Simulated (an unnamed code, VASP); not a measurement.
**One calculation of Al3BN2, two programs**

The input INCAR:

```
SYSTEM = Al3BN2
ALGO = Normal
EDIFF = 1E-6
ENCUT = 600
GGA = PE
GGA_COMPAT = .FALSE.
ISIF = 2
ISMEAR = 0
ISPIN = 2
LASPH = .TRUE.
LCHARG = .FALSE.
LORBIT = 11
LREAL = .FALSE.
LWAVE = .FALSE.
MAGMOM = 0 0 0 0 0 0 0 0 1 1 1 1
NBANDS = 38
NELM = 200
PREC = Accurate
SIGMA = 0.1
```

KPOINTS

```
k-points
0
G
  4 4 4
  0 0 0
```

POSCAR

```
Al3BN2
1.0
    2.5880866138     -4.5528914212      0.0000000000
    2.5880866138      4.5528914212      0.0000000000
   -0.5201266242      0.0000000000      5.2603045738
Al B N
6 2 4
Direct
    0.3951226933      0.3951226933      0.7298311491
    0.6048773067      0.6048773067      0.2701688509
    0.6043078735      0.0043296339      0.7529816275
    0.3956921265      0.9956703661      0.2470183725
    0.0043296339      0.6043078735      0.7529816275
    0.9956703661      0.3956921265      0.2470183725
    0.9750160599      0.9750160599      0.6512493826
    0.0249839401      0.0249839401      0.3487506174
    0.6665959633      0.3334040367      0.5000000000
    0.6599418890      0.3400581110      0.0000000000
    0.3400581110      0.6599418890      0.0000000000
    0.3334040367      0.6665959633      0.5000000000
```

Input for the unnamed code:

```yaml
crystal:
  lattice:
    - [2.5880866138, -4.5528914212, 0.0]
    - [2.5880866138, 4.5528914212, 0.0]
    - [-0.5201266242, 0.0, 5.2603045738]
  atoms:
    - { symbol: Al, position: [0.3951226933, 0.3951226933, 0.7298311491] }
    - { symbol: Al, position: [0.6048773067, 0.6048773067, 0.2701688509] }
    - { symbol: Al, position: [0.6043078735, 0.0043296339, 0.7529816275] }
    - { symbol: Al, position: [0.3956921265, 0.9956703661, 0.2470183725] }
    - { symbol: Al, position: [0.0043296339, 0.6043078735, 0.7529816275] }
    - { symbol: Al, position: [0.9956703661, 0.3956921265, 0.2470183725] }
    - { symbol: B, position: [0.9750160599, 0.9750160599, 0.6512493826] }
    - { symbol: B, position: [0.0249839401, 0.0249839401, 0.3487506174] }
    - { symbol: "N", position: [0.6665959633, 0.3334040367, 0.5], spin: 1.0 }
    - { symbol: "N", position: [0.659941889, 0.340058111, 0.0], spin: 1.0 }
    - { symbol: "N", position: [0.340058111, 0.659941889, 0.0], spin: 1.0 }
    - { symbol: "N", position: [0.3334040367, 0.6665959633, 0.5], spin: 1.0 }
basis:
  ecutwfc: 420
kpoints:
  mp_grid: { grid: [4, 4, 4] }
hamiltonian:
  xc: pbe
scf:
  occupations: { method: gaussian, width: 0.1 }
  lower_state_search: "off"
output:
  forces: true
  stress: true
  eigenvalues: true
  populations: true
magnetization:
  spin_polarized: true
```

Change from the starting cell: the structure that the rattled cell fell into.

Alike in both runs: task single point; functional PBE; k mesh 4 × 4 × 4; occupations gaussian, width 0.1 eV; collinear spin.

|  | VASP | unnamed code |
| --- | --- | --- |
| version | VASP 6.6.1 | unnamed code |
| potentials or method | VASP PAW PBE potentials, release 64 (Al, B, N) | scalar-relativistic, plane waves, PAW |
| plane-wave cutoff (eV) | 600 | 420 |
| valence electrons in the cell | 44 | 44 |

VASP gave:

```
gap on the k mesh at the Fermi level (eV)                     : none
pressure (GPa)                                                : -0.3
traceless stress, the component that is largest in VASP (GPa) : 0.84
rms of the force components (eV/Å)                            : 0.100
net moment per atom (μB)                                      : 0.00
```

Problem. What did the unnamed code give for the same quantities?

Solution. gap on the k mesh at the Fermi level (eV): none; pressure (GPa): -0.1; traceless stress, the component that is largest in VASP (GPa): 0.84; rms of the force components (eV/Å): 0.099; net moment per atom (μB): 0.00.

Atom by atom the forces differ by 0.004 eV/Å (rms over components). A gap of «none» marks a metal or a gap that the smearing closes. The functional is the same, so the differences come from potentials, cutoffs and numerics. The unnamed code's warnings: seeded moment not kept.

Run times:

|  | unnamed code | VASP |
| --- | --- | --- |
| wall time | 31 s | not given |
| run on | 1 thread | 1 core |
| processor | Intel Xeon at 2.7 GHz | virtual AMD Turin |
| launch command | `dft run input.yaml --threads 1 --pin off --max-ram 2560MiB --backend cpu --events-out ev --progress --plain --runs-dir out` | `mpirun -np 1 vasp_std > vasp.out` |

Each run was timed once on a host shared with other jobs, which can slow it. A run may also have computed things that aren't shown. The unnamed code was a development build. These times show the scale of the cost.
